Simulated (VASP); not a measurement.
Here is a VASP 6.6.1 calculation.

Contents of INCAR:

```
SYSTEM = Si12N16O
  PREC = Accurate
  ENCUT = 520
  EDIFF = 1E-7
  ISMEAR = -1
  SIGMA = 0.01
  LREAL = Auto
  LASPH = .True.
  NELM = 100
  ALGO = Normal
  ISIF = 2
  LWAVE = .False.
  LCHARG = .True.
  GGA = PE
  LELF = .True.
  LVHAR = .True.
  NELECT = 136.0
  NBANDS = 87
```

The input KPOINTS:

```
Automatic mesh
0
Gamma
  1 1 1
  0.25 0.25 0.25
```

File POSCAR:

```
Si12N16O
1.0
    7.6633883300      0.0000000000      0.0000000000
   -3.8316941700      6.6366889800      0.0000000000
    0.0000000000      0.0000000000      5.8522780000
Si N O
12 16 1
Direct
    0.2334280119      0.8273093732      0.3797917666
    0.4143963297      0.2348535549      0.1278006616
    0.8246732524      0.5902679803      0.1188287706
    0.1784225541      0.4106466354      0.3722962238
    0.5945124023      0.7625385211      0.3709864774
    0.7743112212      0.1703616070      0.1182922274
    0.1485809618      0.8961807639      0.8936634589
    0.4098026360      0.2348978541      0.6224311285
    0.8244817169      0.5844604157      0.6184458428
    0.1869527979      0.4149177411      0.8730424289
    0.5893046841      0.7624172257      0.8712386869
    0.7730075210      0.1681939599      0.6221066395
    0.3363999637      0.6704242151      0.3768079712
    0.6723681885      0.3296096904      0.1285451580
    0.9709302302      0.6630010858      0.3695109836
    0.3149855400      0.9747342417      0.1361830385
    0.6596020202      0.6838485295      0.1244758024
    0.3420379240      0.3135551487      0.3734634616
    0.0358090175      0.3365530623      0.1234293723
    0.7054146623      0.0254465744      0.3699000628
    0.3416931820      0.6606384619      0.8636537772
    0.6674935737      0.3243227167      0.6153427776
    0.9630055182      0.6386937843      0.8671659139
    0.2778993378      0.9742297732      0.6259466826
    0.6788269433      0.7002000567      0.6183870623
    0.3508682707      0.3095771108      0.8749136661
    0.0349082188      0.3235645073      0.6214380110
    0.6939728135      0.0277718303      0.8692536479
    0.0081710128     -0.0178968760     -0.0311051526
```

Potentials or basis: VASP PAW PBE potentials, release 64 (Si, N, O).

Command:

```sh
$ cat potpaw_PBE.64/Si/POTCAR potpaw_PBE.64/N/POTCAR potpaw_PBE.64/O/POTCAR > POTCAR
$ mpirun -np 1 vasp_std > vasp.out
```

(1) Estimate the largest force.

Answers

(1) 0.387 eV/Å.

Caveat: the cell carries a net charge on a neutralising background, which shifts energy and pressure.

The PBE single point behind this (29 atoms in its input) needed 11 min of wall time on one MPI rank of Intel Xeon 8259CL. The host was shared, so the time is rough.
